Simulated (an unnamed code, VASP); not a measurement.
# Te2Mo: VASP beside the unnamed code

```xyz
12
Lattice="6.3209 0.0000 -0.0635 0.0000 3.4505 0.0000 -0.6956 0.0000 13.6580" Properties=species:S:1:pos:R:3 pbc="T T T"
Te    1.9968    0.0000   12.2162
Te    3.6290    1.7252    1.3782
Te    5.1375    1.7252   11.5438
Te    0.4883    0.0000    2.0505
Te    2.3383    1.7252    8.8514
Te    3.2866    0.0000    4.7432
Te    5.5432    0.0000    8.1884
Te    0.0816    1.7252    5.4061
Mo    4.4843    0.0000   13.5013
Mo    1.1414    1.7252    0.0930
Mo    3.9541    1.7252    6.6950
Mo    1.6708    0.0000    6.8995
```

Alike in both runs: functional PBEsol; k mesh 6 × 10 × 4; occupations gaussian, width 0.1 eV; no spin polarisation.

The unnamed code relaxed the structure, and its values are those at the end. VASP's run is a single point on that final structure, the one shown.

```csv
,VASP,unnamed code
version,VASP 6.6.1,unnamed code
potentials or method,"VASP PAW PBE potentials, release 64 (Te, Mo_sv)","scalar-relativistic, plane waves, PAW"
plane-wave cutoff (eV),520,420
valence electrons in the cell,104,184
```

The unnamed code gave:

| Quantity | Value |
| --- | --- |
| gap on the k mesh at the Fermi level (eV) | none |
| pressure (GPa) | 0.0 |
| rms of the force components (eV/Å) | 0.001 |

**Question.** Estimate VASP's values.

**Answer.** gap on the k mesh at the Fermi level (eV): none; pressure (GPa): 0.1; rms of the force components (eV/Å): 0.012.

VASP's potentials were made for PBE, not for PBEsol. A gap of «none» marks a metal or a gap that the smearing closes. The functional is the same, so the differences come from potentials, cutoffs and numerics. VASP's potentials hold 104 valence electrons a cell and the unnamed code's 184, so a difference there can come from the potentials and not from the codes.

Neither program's run includes spin-orbit coupling.

Cost of the runs:

- unnamed code: 157 s of wall time on 2 threads of an Intel Xeon 6975P-C (Granite Rapids), started by `dft run input.yaml --threads 2 --pin off --max-ram 5120MiB --backend cpu --events-out ev --progress --plain --runs-dir out`.

Each time is that of a single run on a host shared with other jobs, which can slow it. The unnamed code's time covers its whole relaxation, of 2 steps. The unnamed code was a development build. These times show the scale of the cost.
